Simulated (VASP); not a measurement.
Input of a VASP 6.6.1 run:

The input INCAR:

```
PREC     = Accurate       # precision mode
ENCUT    = 600            # plane-wave cutoff, eV
EDIFF    = 1E-6           # SCF threshold, eV
ISMEAR   = 0              # smearing method
SIGMA    = 0.1            # smearing width, eV
LREAL    = F              # projectors in reciprocal space
LASPH    = T              # aspherical terms in the spheres
NELM     = 100            # most SCF steps
ALGO     = Normal         # electronic algorithm
ISIF     = 3              # what is computed and relaxed
LWAVE    = F              # write WAVECAR
LCHARG   = F              # write CHGCAR
GGA      = PS             # functional
IBRION   = 2              # ionic algorithm
NSW      = 100            # ionic steps
EDIFFG   = -0.002         # ionic threshold
LUSENCCL = F
```

Contents of KPOINTS:

```
Automatic mesh
0
Gamma
  15 15 4
```

POSCAR

```
AlCr2C
1.0
    2.8251010646      0.0000000000      0.0000000000
   -1.4125505323      2.4466092902      0.0000000000
    0.0000000000      0.0000000000     12.6013736800
Al Cr C
2 4 2
Direct
    0.6666666700      0.3333333300      0.2500000000
    0.3333333300      0.6666666700      0.7500000000
    0.3333333300      0.6666666700      0.4149411600
    0.6666666700      0.3333333300      0.9149411600
    0.6666666700      0.3333333300      0.5850588400
    0.3333333300      0.6666666700      0.0850588400
    0.0000000000      0.0000000000      0.5000000000
    0.0000000000      0.0000000000      0.0000000000
```

Potentials or basis: VASP PAW PBE potentials, release 64 (Al, Cr_pv, C).

Launch:

```bash
$ cat potpaw_PBE.64/Al/POTCAR potpaw_PBE.64/Cr_pv/POTCAR potpaw_PBE.64/C/POTCAR > POTCAR
$ mpirun -np 1 vasp_std > vasp.out
```

Q: What does it give for the band gap on the k mesh?

A: Zero (bands 31 and 32 overlap by 0.86 eV).

Q: Estimate the relaxed cell.

A: a = 2.813 Å, b = 2.813 Å, c = 12.586 Å, α = 90.00°, β = 90.00°, γ = 120.00°.

Step by step:
```tsv
step	energy change (eV)	largest force (eV/Å)	pressure (GPa)	volume (Å³)
1	0.0000	0.3088	-2.93	87.10
2	0.0204	0.4174	5.52	84.61
3	-0.0126	0.0442	0.18	86.14
4	-0.0126	0.0385	0.25	86.12
5	-0.0131	0.0022	0.06	86.23
6	-0.0132	0.0013	0.06	86.24
7	-0.0131	0.0130	0.02	86.28
8	-0.0132	0.0066	0.07	86.26
9	-0.0131	0.0092	-0.16	86.31
10	-0.0132	0.0007	0.02	86.27
11	-0.0132	0.0008	0.01	86.28
```

Caveat: the PAW data sets were made with another functional, which shifts forces and pressure a little; the run has no spin polarisation. Spin polarisation is off, so any magnetic state and its effect on volume and gap are missing.

Run time: the PBEsol cell relaxation behind this (8 atoms in its input) took 26 min of wall time on one NVIDIA H100 GPU, with one MPI rank of AMD EPYC 7R13 (Zen 3). The host and GPU were shared with other jobs.
